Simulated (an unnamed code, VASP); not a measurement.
## BaF2 in VASP and in the unnamed code

The input INCAR:

```
SYSTEM = BaF2
PREC = Accurate ; ENCUT = 520
EDIFF = 1E-8 ; ISMEAR = -1
SIGMA = 0.02 ; LREAL = .FALSE.
LASPH = .TRUE. ; NELM = 100
ALGO = Normal ; ISIF = 2
LWAVE = .FALSE. ; LCHARG = .FALSE.
GGA = RE ; LEFG = .TRUE.
NBANDS = 60
```

KPOINTS

```
regular mesh
0
G
  3 5 3
  0 0 0
```

File POSCAR:

```
BaF2
1.0
    6.7135266200      0.0000000000      0.0000000000
    0.0000000000      4.0526089100      0.0000000000
    0.0000000000      0.0000000000      7.9785111900
Ba F
4 8
Direct
    0.2491609600      0.7500000000      0.1167905900
    0.2508390400      0.2500000000      0.6167905900
    0.7508390400      0.2500000000      0.8832094100
    0.7491609600      0.7500000000      0.3832094100
    0.0304082600      0.2500000000      0.3295860700
    0.6423202700      0.2500000000      0.5693078000
    0.9695917400      0.7500000000      0.6704139300
    0.3576797300      0.7500000000      0.4306922000
    0.4695917400      0.7500000000      0.8295860700
    0.8576797300      0.7500000000      0.0693078000
    0.1423202700      0.2500000000      0.9306922000
    0.5304082600      0.2500000000      0.1704139300
```

Input for the unnamed code:

```yaml
crystal:
  lattice:
    - [6.71352662, 0.0, 0.0]
    - [0.0, 4.05260891, 0.0]
    - [0.0, 0.0, 7.97851119]
  atoms:
    - { symbol: Ba, position: [0.24916096, 0.75, 0.11679059] }
    - { symbol: Ba, position: [0.25083904, 0.25, 0.61679059] }
    - { symbol: Ba, position: [0.75083904, 0.25, 0.88320941] }
    - { symbol: Ba, position: [0.74916096, 0.75, 0.38320941] }
    - { symbol: F, position: [0.03040826, 0.25, 0.32958607] }
    - { symbol: F, position: [0.64232027, 0.25, 0.5693078] }
    - { symbol: F, position: [0.96959174, 0.75, 0.67041393] }
    - { symbol: F, position: [0.35767973, 0.75, 0.4306922] }
    - { symbol: F, position: [0.46959174, 0.75, 0.82958607] }
    - { symbol: F, position: [0.85767973, 0.75, 0.0693078] }
    - { symbol: F, position: [0.14232027, 0.25, 0.9306922] }
    - { symbol: F, position: [0.53040826, 0.25, 0.17041393] }
kpoints:
  mp_grid: { grid: [3, 5, 3] }
scf:
  occupations: { method: fermi_dirac, width: 0.02 }
hamiltonian:
  xc: revpbe
  pseudopotentials: { kind: paw }
output:
  forces: true
  stress: true
  populations: true
  efg: { quadrupole_moments_barn: { Ba: 0.236 }, contact_densities: true }
```

Alike in both runs: task electric field gradients; functional revPBE; k mesh 3 × 5 × 3; occupations fermi-dirac, width 0.02 eV; no spin polarisation.

|  | VASP | unnamed code |
| --- | --- | --- |
| version | VASP 6.6.1 | unnamed code |
| potentials or method | VASP PAW PBE potentials, release 64 (Ba_sv, F) | plane-wave PAW, scalar-relativistic |
| plane-wave cutoff (eV) | 520 | 420 |
| valence electrons in the cell | 96 | 96 |

The unnamed code gave:

* gap on the k mesh at the Fermi level (eV): 7.18
* pressure (GPa): 3.5
* traceless stress, the component that is largest in VASP (GPa): -0.19
* rms of the force components (eV/Å): 0.027
* size of Vzz on the site where it differs most (V/Å²): 72.2

What did VASP give for the same quantities?

gap on the k mesh at the Fermi level (eV): 7.15; pressure (GPa): 4.6; traceless stress, the component that is largest in VASP (GPa): -0.07; rms of the force components (eV/Å): 0.012; size of Vzz on the site where it differs most (V/Å²): 76.5.

VASP's potentials were made for PBE, not for revPBE. Atom by atom the forces differ by 0.018 eV/Å (rms over components).

Neither program's run includes spin-orbit coupling.

How long it took:

- unnamed code: 15 s of wall time on 1 thread of an Arm Neoverse V2, started by `dft run input.yaml --threads 1 --pin off --max-ram 2560MiB --backend cpu --events-out ev --progress --plain --runs-dir out`.

Each time is that of a single run on a shared host, so it is rough. A run may also have computed things that aren't shown. The unnamed code was a development build. These times show the scale of the cost.
